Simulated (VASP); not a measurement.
Runs of VASP 6.6.1 on CoO. The structure is that of space group Fm-3m (No. 225), or close to it. The cells are those of the table. 

```tsv
cell	gap on the mesh (eV)	pressure (GPa)
a = 2.939 Å, angles 60.0°, 2 atoms	none	-8.1
a = 2.861 Å, angles 60.0°, 2 atoms	none	10.2
a = 2.881 Å, angles 60.0°, 2 atoms	none	4.9
a = 2.920 Å, angles 60.0°, 2 atoms	none	(a)
a = 2.900 Å, angles 60.0°, 2 atoms	none	(b)
```

Alike in all rows: task single point; level PBE; potentials or basis VASP PAW PBE potentials, release 64 (Co, O); no spin polarisation; k mesh 14 × 14 × 14; cutoff (eV) 520; smearing gaussian 0.05 eV.

Estimate the missing entries.

(a) -4.1; (b) 0.1.

Caveats: an odd number of electrons without spin polarisation forces a metal; a magnetic or distorted state may lie lower; the run has no spin polarisation; semilocal functionals often make such compounds metallic where correlation or magnetic order opens a gap, which also shifts bond lengths.

A gap of «none» marks levels without a gap at the run's occupations.

Timing: 5 timed runs behind this (PBE single point; inputs of 2 atoms) needed 23 to 39 s of wall time each (median 29 s), on one MPI rank of AMD EPYC 7R13. Launch command: `mpirun -np 1 vasp_std > vasp.out`. The hosts were shared with other jobs, which can slow a run.
